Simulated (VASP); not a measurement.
# HfO2 (P1) in VASP: single point with r2SCAN

Aim: the single point of HfO2 with r2SCAN.

Everything below comes from runs of VASP 6.6.1. Logs are shortened: lines on timing, memory, paths and dates and some standing lists are left out, and cuts for length are marked.

## 1. The cell of the first run

The typed cell holds 12 atoms: a = 4.962 Å, b = 4.860 Å, c = 4.996 Å, α = 88.06°, β = 90.89°, γ = 86.61°.

## 2. Single point, r2SCAN (atoms moved at random and the cell strained at random)

Contents of POSCAR:

```
HfO2
1.0
    4.9594338623     -0.1456661728      0.0397561588
    0.1456661728     -4.8570318298     -0.0838976772
   -0.0397561588     -0.0838976772     -4.9954764233
Hf O
4 8
Direct
    0.4919856444      1.0243278007      0.5117864467
   -0.0236526086      0.5157679919      0.5163594131
   -0.0009234754      0.9589688177      0.0306582727
    0.4901647224      0.4896157419      0.0183910287
    0.2922766732      0.2684941752      0.2621276151
    0.7201152108      0.7240044379      0.2038836692
    0.7813246559      0.2638317391      0.7543176812
    0.2727994357      0.7815202721      0.7183229298
    0.7178440370      0.7824074980      0.7201394691
    0.2690911938      0.2499492031      0.7349530984
    0.2716873169      0.7280529502      0.2429525967
    0.7172871940      0.2130593721      0.2861077793
```

Contents of INCAR.step1:

```
SYSTEM = HfO2
ALGO = Normal
EDIFF = 1E-4
ENCUT = 520
GGA = PE
ISMEAR = 0
KPAR = 4
LASPH = .TRUE.
LCHARG = .FALSE.
LREAL = .FALSE.
LWAVE = .TRUE.
NBANDS = 56
NELM = 60
PREC = Accurate
SIGMA = 0.05
```

Contents of INCAR.step2:

```
SYSTEM = HfO2
ALGO = Normal
EDIFF = 1E-6
ENCUT = 520
ISIF = 2
ISMEAR = 0
ISTART = 1
KPAR = 4
LASPH = .TRUE.
LCHARG = .FALSE.
LMIXTAU = .TRUE.
LREAL = .FALSE.
LWAVE = .FALSE.
METAGGA = R2SCAN
NBANDS = 56
NELM = 60
PREC = Accurate
SIGMA = 0.05
```

Contents of KPOINTS:

```
k-points
0
G
  6 6 6
  0 0 0
```

Potentials or basis: VASP PAW PBE potentials, release 64 (Hf_pv, O).

Command:

```bash
$ cat potpaw_PBE.64/Hf_pv/POTCAR potpaw_PBE.64/O/POTCAR > POTCAR
$ cp INCAR.step1 INCAR
$ mpirun -np 4 vasp_std > vasp.out
$ cp INCAR.step2 INCAR
$ mpirun -np 4 vasp_std > vasp.out
```

OUTCAR:

```text
SYSTEM = HfO2
   EDIFF = 1E-6
   ENCUT = 520
   ISIF = 2
   ISMEAR = 0
   ISTART = 1
   LASPH = .TRUE.
   LREAL = .FALSE.
   METAGGA = R2SCAN
   NELM = 60
   PREC = Accurate

 ion  position               nearest neighbor table
   1  0.492  0.024  0.512-   9 1.86  12 1.86  10 1.91   5 1.92   8 1.94   7 2.26  11 2.31   6 2.41
                             4 3.29   2 3.34   2 3.40   3 3.44   4 3.45   2 3.49   3 3.51   4 3.57
   2  0.976  0.516  0.516-   7 1.98   9 2.07  10 2.15   6 2.18   8 2.26  11 2.29  12 2.33   5 2.34
                             3 3.20   1 3.34   1 3.40   3 3.41   4 3.45   1 3.49   4 3.51   4 3.54
   3  0.999  0.959  0.031-  11 1.98   6 2.03   7 2.21   8 2.25  12 2.25   9 2.29   5 2.46  10 2.47
                             2 3.20   4 3.24   2 3.41   1 3.44   4 3.50   4 3.50   1 3.51   1 3.58
   4  0.490  0.490  0.018-   6 1.91   5 1.92  11 1.94  12 2.13  10 2.19   7 2.24   8 2.25   9 2.37
                             3 3.24   1 3.29   2 3.45   1 3.45   3 3.50   3 3.50   2 3.51   2 3.54
   5  0.292  0.268  0.262-   1 1.92   4 1.92   2 2.34   3 2.46
   6  0.720  0.724  0.204-   4 1.91   3 2.03   2 2.18   1 2.41
   7  0.781  0.264  0.754-   2 1.98   3 2.21   4 2.24   1 2.26
   8  0.273  0.782  0.718-   1 1.94   3 2.25   4 2.25   2 2.26
   9  0.718  0.782  0.720-   1 1.86   2 2.07   3 2.29   4 2.37
  10  0.269  0.250  0.735-   1 1.91   2 2.15   4 2.19   3 2.47
  11  0.272  0.728  0.243-   4 1.94   3 1.98   2 2.29   1 2.31
  12  0.717  0.213  0.286-   1 1.86   4 2.13   3 2.25   2 2.33

  LATTYP: Found a triclinic cell.
 ALAT       =     8.7709129053
 B/A-ratio  =     1.2889067683
 C/A-ratio  =     0.5696486923
 COS(alpha) =     0.0009510028
 COS(beta)  =     0.5796267615
 COS(gamma) =     0.7784851784

  Lattice vectors:

 A1 = (  -5.0653438763,   5.0865956798,   5.0396179417)
 A2 = ( -10.0645338974,   5.1483641754,   0.0043853596)
 A3 = (   0.0397561588,   0.0838976772,   4.9954764233)

Analysis of symmetry for initial positions (statically):
=====================================================================
 Subroutine PRICEL returns:
 Original cell was already a primitive cell.

 Routine SETGRP: Setting up the symmetry group for a
 triclinic supercell.

 Subroutine GETGRP returns: Found  1 space group operations
 (whereof  1 operations were pure point group operations)
 out of a pool of  2 trial point group operations.

The static configuration has the point symmetry C_1 .

Analysis of symmetry for dynamics (positions and initial velocities):
=====================================================================
 Subroutine PRICEL returns:
 Original cell was already a primitive cell.

 Routine SETGRP: Setting up the symmetry group for a
 triclinic supercell.

 Subroutine GETGRP returns: Found  1 space group operations
 (whereof  1 operations were pure point group operations)
 out of a pool of  2 trial point group operations.

The dynamic configuration has the point symmetry C_1 .

 Subroutine INISYM returns: Found  1 space group operations
 (whereof  1 operations are pure point group operations),
 and found     1 'primitive' translations

----------------------------------------------------------------------------------------

                                     Primitive cell

  volume of cell :     120.1821

  direct lattice vectors                    reciprocal lattice vectors
     4.959433862 -0.145666173  0.039756159     0.201828265  0.006082497 -0.001708390
     0.145666173 -4.857031830 -0.083897677    -0.006082497 -0.206130113  0.003510307
    -0.039756159 -0.083897677 -4.995476423     0.001708390  0.003510307 -0.200253658

  length of vectors
     4.961731897  4.859939881  4.996339067     0.201927126  0.206249709  0.200291708

  position of ions in fractional coordinates (direct lattice)
     0.491985644  0.024327801  0.511786447
     0.976347391  0.515767992  0.516359413
     0.999076525  0.958968818  0.030658273
     0.490164722  0.489615742  0.018391029
     0.292276673  0.268494175  0.262127615
     0.720115211  0.724004438  0.203883669
     0.781324656  0.263831739  0.754317681
     0.272799436  0.781520272  0.718322930
     0.717844037  0.782407498  0.720139469
     0.269091194  0.249949203  0.734953098
     0.271687317  0.728052950  0.242952597
     0.717287194  0.213059372  0.286107779

  ion indices of the primitive-cell ions
   primitive index   ion index
                 1           1
                 2           2
                 3           3
                 4           4
                 5           5
                 6           6
                 7           7
                 8           8
                 9           9
                10          10
                11          11
                12          12

----------------------------------------------------------------------------------------

 KPOINTS: k-points

Automatic generation of k-mesh.
 Grid dimensions read from file:
 generate k-points for:    6    6    6

 Generating k-lattice:

  Cartesian coordinates                     Fractional coordinates (reciprocal lattice)
     0.033638044  0.001013749 -0.000284732     0.166666667  0.000000000  0.000000000
    -0.001013749 -0.034355019  0.000585051     0.000000000  0.166666667  0.000000000
     0.000284732  0.000585051 -0.033375610     0.000000000 -0.000000000  0.166666667

  Length of vectors
     0.033654521  0.034374952  0.033381951

  Shift w.r.t. Gamma in fractional coordinates (k-lattice)
     0.000000000  0.000000000  0.000000000

 Subroutine IBZKPT returns following result:
 ===========================================

 Found    112 irreducible k-points:

 Following reciprocal coordinates:
            Coordinates               Weight
  0.000000  0.000000  0.000000      1.000000
  0.166667 -0.000000  0.000000      2.000000
  0.333333 -0.000000  0.000000      2.000000
  0.500000 -0.000000  0.000000      1.000000
  0.000000  0.166667  0.000000      2.000000
  0.166667  0.166667  0.000000      2.000000
[... 16 lines left out ...]
  0.333333 -0.000000  0.166667      2.000000
  0.500000 -0.000000  0.166667      2.000000
 [... further k-points ...]
   k-points           NKPTS =    112   k-points in BZ     NKDIM =    112   number of bands    NBANDS=     56
   number of dos      NEDOS =    301   number of ions     NIONS =     12
   total plane-waves  NPLWV =  57600
   dimension x,y,z NGX =    40 NGY =   36 NGZ =   40
   dimension x,y,z NGXF=    80 NGYF=   72 NGZF=   80
   ions per type =               4   8
   NGX,Y,Z   is equivalent  to a cutoff of  13.40, 12.31, 13.31 a.u.
   NGXF,Y,Z  is equivalent  to a cutoff of  26.80, 24.63, 26.62 a.u.
 SYSTEM =  HfO2
   PREC   = accura    normal or accurate (medium, high low for compatibility)
   ISTART =      1    job   : 0-new  1-cont  2-samecut
   ICHARG =      0    charge: 1-file 2-atom 10-const
   ISPIN  =      1    spin polarized calculation?
   LNONCOLLINEAR =      F non collinear calculations
   LSORBIT =      F    spin-orbit coupling
   LASPH  =      T    aspherical Exc in radial PAW
   ENCUT  =  520.0 eV  38.22 Ry    6.18 a.u.   9.23  9.04  9.29*2*pi/ulx,y,z
   NELM   =     60;   NELMIN=  2; NELMDL=  0     # of ELM steps
   EDIFF  = 0.1E-05   stopping-criterion for ELM
   LREAL  =      F    real-space projection
   EDIFFG = 0.1E-04   stopping-criterion for IOM
   NSW    =      0    number of steps for IOM
   IBRION =     -1    ionic relax: 0-MD 1-quasi-New 2-CG
   NFREE  =      0    steps in history (QN), initial steepest desc. (CG)
   ISIF   =      2    stress and relaxation
   ISYM   =      2    0-nonsym 1-usesym 2-fastsym
   POTIM  = 0.5000    time-step for ionic-motion
   TEBEG  =    0.0;   TEEND  =   0.0 temperature during run
   PSTRESS=    0.0 pullay stress
   NELECT =      88.0000    total number of electrons
   NUPDOWN=      -1.0000    fix difference up-down
   EMIN   =  10.00;   EMAX   =-10.00  energy-range for DOS
   EFERMI =   0.00;   METHOD = LEGACY
   ISMEAR =     0;   SIGMA  =   0.05  broadening in eV -4-tet -1-fermi 0-gaus
   EFERMI_NEDOS =   21; number of points for ismear=-14 and -15
   IALGO  =     38    algorithm
   IMIX   =      4    mixing-type and parameters
     AMIX     =   0.40;   BMIX     =  1.00
     AMIX_MAG =   1.60;   BMIX_MAG =  1.00
  volume/ion in A,a.u.               =      10.02        67.59
  Fermi-wavevector in a.u.,A,eV,Ry     =   1.475556  2.788397 29.623505  2.177266
  Thomas-Fermi vector in A             =   2.590191
   LORBIT       =      0    0 simple, 1 ext, 2 COOP (PROOUT), +10 PAW based schemes
   METAGGA = R2SCAN    functional components
   LHFCALC =     F    Hartree Fock is set to
   AEXX    =    0.0000 exact exchange contribution
   IVDW    =     0    specifies the selected vdW correction
   LEPSILON=     F    determine dielectric tensor
   LRPA    =     F    only Hartree local field effects (RPA)
 non-spin polarized calculation
 Gauss-broadening in eV      SIGMA  =   0.05
  energy-cutoff  :      520.00
  volume of cell :      120.18
 maximum number of plane-waves:      3257
 NGX is ok and might be reduce to    40
   NGX = 19   NGY = 19   NGZ = 19

 number of electron      88.0000011 magnetization

 Free energy of the ion-electron system (eV)
  ---------------------------------------------------
  ext. energy  EPLUGINS =         0.00000000
  ---------------------------------------------------
  free energy    TOTEN  =      -267.86509701 eV

  energy without entropy =     -267.86509701  energy(sigma->0) =     -267.86509701

 E-fermi :   5.4195     XC(G=0): -13.0177

 val. band max:        5.1092924171   @ k =   0.0000   0.0000   0.0000
 cond. band min:       8.3493251510   @ k =   0.0000   0.0000   0.0000
 fundamental gap:      3.2400327339
 Fermi energy:         5.4195403685

 k-point     1 :       0.0000    0.0000    0.0000
  band No.  band energies     occupation
      1     -26.8077      2.00000
      2     -26.6728      2.00000
      3     -26.6253      2.00000
      4     -26.2934      2.00000
      5     -26.2401      2.00000
      6     -26.2209      2.00000
[... 48 lines left out ...]
     55      11.8558      0.00000
     56      12.2138      0.00000

 k-point     2 :       0.1667   -0.0000    0.0000
  band No.  band energies     occupation
      1     -26.7950      2.00000
      2     -26.6594      2.00000
      3     -26.6122      2.00000
      4     -26.2840      2.00000
      5     -26.2388      2.00000
      6     -26.2162      2.00000
[... 48 lines left out ...]
     55      12.0518      0.00000
     56      12.2870      0.00000

 k-point     3 :       0.3333   -0.0000    0.0000
  band No.  band energies     occupation
      1     -26.7680      2.00000
      2     -26.6329      2.00000
      3     -26.5849      2.00000
      4     -26.2598      2.00000
      5     -26.2361      2.00000
      6     -26.2044      2.00000
[... 1172 lines left out ...]
 k-point    23 :       0.3333   -0.0000    0.1667
  band No.  band energies     occupation
      1     -26.7554      2.00000
      2     -26.6265      2.00000
      3     -26.5822      2.00000
      4     -26.2870      2.00000
      5     -26.2521      2.00000
      6     -26.2057      2.00000
[... 48 lines left out ...]
     55      12.4680      0.00000
     56      12.7023      0.00000

 k-point    24 :       0.5000   -0.0000    0.1667
  band No.  band energies     occupation
      1     -26.7418      2.00000
      2     -26.6206      2.00000
      3     -26.5684      2.00000
      4     -26.2662      2.00000
      5     -26.2464      2.00000
      6     -26.2176      2.00000
[... 48 lines left out ...]
     55      12.5518      0.00000
     56      13.0463      0.00000

 [... further k-points ...]

------------------------ aborting loop because EDIFF is reached ----------------------------------------

  FORCE on cell =-STRESS in cart. coord.  units (eV):
  Direction    XX          YY          ZZ          XY          YZ          ZX
  --------------------------------------------------------------------------------------
  -------------------------------------------------------------------------------------
  Total       30.7241967     35.7042405     24.4143579      1.9367760    -11.0104997      3.5848551
  in kB      409.5917990    475.9819832    325.4737907     25.8196361   -146.7836711     47.7905819
  external PRESSURE =     403.6825243 kB  Pullay stress =       0.0000000 kB

 VOLUME and BASIS-vectors are now :
 -----------------------------------------------------------------------------
  energy-cutoff  :      520.00
  volume of cell :      120.18
      direct lattice vectors                 reciprocal lattice vectors
     4.959433862 -0.145666173  0.039756159     0.201828265  0.006082497 -0.001708390
     0.145666173 -4.857031830 -0.083897677    -0.006082497 -0.206130113  0.003510307
    -0.039756159 -0.083897677 -4.995476423     0.001708390  0.003510307 -0.200253658

 POSITION                                       TOTAL-FORCE (eV/Angst)
 -----------------------------------------------------------------------------------
      2.42317     -0.23276     -2.53910        -1.370294      0.607366     -0.359966
      4.89673     -2.69064     -2.58392         1.510358      1.125624     -0.330552
      5.09332     -4.80585     -0.19389        -0.554158     -2.998107      3.091318
      2.50153     -2.45102     -0.11346         0.620034      2.151892      5.101158
      1.47822     -1.36865     -1.32036        -7.869062      0.834751      2.624059
      3.66872     -3.63851     -1.05061         4.797544     -1.214023     -2.066327
      3.88337     -1.45854     -3.75925        -0.474858     -0.163164     -2.087670
      1.43821     -3.89587     -3.64309        -6.117798      4.448293     -3.562002
      3.64544     -3.96516     -3.63454         6.432730      3.848601     -2.665618
      1.34173     -1.31487     -3.68171        -1.515974     -2.882094     -2.806206
      1.44381     -3.59614     -1.26394        -3.603676     -3.127670     -1.207474
      3.57700     -1.16332     -1.41860         8.145155     -2.631467      4.269281
 -----------------------------------------------------------------------------------
    total drift:                               -0.001539     -0.001548      0.000592

  FREE ENERGIE OF THE ION-ELECTRON SYSTEM (eV)
  ---------------------------------------------------
  free  energy   TOTEN  =      -267.8650970132 eV

  energy  without entropy=     -267.8650970132  energy(sigma->0) =     -267.86509701
```

Wall time 20 min (4 MPI ranks of Oxide Virtual Turin-like, shared host); peak memory 0.6 GiB.

What came out:

| Item | Value |
| --- | --- |
| Free energy | -267.8651 eV |
| Pressure | 40.4 GPa |
| Largest force | 9.565 eV/Å |
| Band gap on the k mesh | 3.24 eV |

Forces on the atoms (eV/Å):
```
Hf  -1.370  0.607 -0.360
Hf   1.510  1.126 -0.331
Hf  -0.554 -2.998  3.091
Hf   0.620  2.152  5.101
O   -7.869  0.835  2.624
O    4.798 -1.214 -2.066
O   -0.475 -0.163 -2.088
O   -6.118  4.448 -3.562
O    6.433  3.849 -2.666
O   -1.516 -2.882 -2.806
O   -3.604 -3.128 -1.207
O    8.145 -2.631  4.269
```

Caveat: the cell differs from its parent crystal (atoms moved at random and the cell strained at random); the stress differs along the axes, from 33 to 48 GPa; the PAW data sets were made with another functional, which shifts forces and pressure a little; spin-orbit coupling is left out, which moves the levels of the heavy elements. A k mesh can miss the band edges.
